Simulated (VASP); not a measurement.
Na4AlPS4: single point with PBE

The system is Na4AlPS4.

```
Na Al P S
1.0
     0.00000    4.38863    4.38863
     4.38863    0.00000    4.38863
     4.38863    4.38863    0.00000
Na Al P S
4 1 1 4
Direct
  0.37500 0.37500 0.87500
  0.87500 0.37500 0.37500
  0.37500 0.37500 0.37500
  0.37500 0.87500 0.37500
  0.00000 0.00000 0.00000
  0.75000 0.75000 0.75000
  0.87210 0.87210 0.38370
  0.38370 0.87210 0.87210
  0.87210 0.87210 0.87210
  0.87210 0.38370 0.87210
```

The cell was generated, and may not be a known phase.

```
Program             : VASP 6.6.1
Task                : single point
Functional          : PBE
Potentials or basis : VASP PAW PBE potentials, release 64 (Na_sv, Al, P, S)
Cutoff              : 1130 eV
k mesh              : 4 × 4 × 4
Occupations         : gaussian, width 0.1 eV
Spin                : no spin polarisation
```

```yaml
Pressure: 36.9 GPa
Largest_force: 0.032 eV/Å
Band_gap_on_the_k_mesh: zero (bands 34 and 35 overlap by 0.71 eV)
```

Forces on the atoms (eV/Å):
```
Na   0.018  0.018 -0.018
Na  -0.018  0.018  0.018
Na  -0.018 -0.018 -0.018
Na   0.018 -0.018  0.018
Al   0.000  0.000  0.000
P    0.000  0.000  0.000
S   -0.014 -0.014  0.014
S    0.014 -0.014 -0.014
S    0.014  0.014  0.014
S   -0.014  0.014 -0.014
```

Levels at points of the mesh, in eV from the Fermi level:
```csv
k point,band 30,band 31,band 32,band 33,band 34,band 35,band 36,band 37,band 38,band 39
"(0.00, 0.00, 0.00)",-3.02,-3.02,-3.02,-3.01,-0.70,-0.70,-0.70,-0.21,1.37,2.27
"(0.50, 0.00, 0.00)",-4.30,-4.30,-3.02,-1.67,-0.62,0.39,0.98,0.98,1.02,3.07
"(0.50, 0.50, 0.00)",-4.96,-3.87,-3.87,-0.26,-0.24,0.36,0.50,1.75,1.75,2.50
```

It took 3 min on 1 thread of AMD EPYC 9R45 96-Core Processor (Zen 5) (shared host), peak memory 0.78 GiB.

Caveat: the cell stands under pressure.
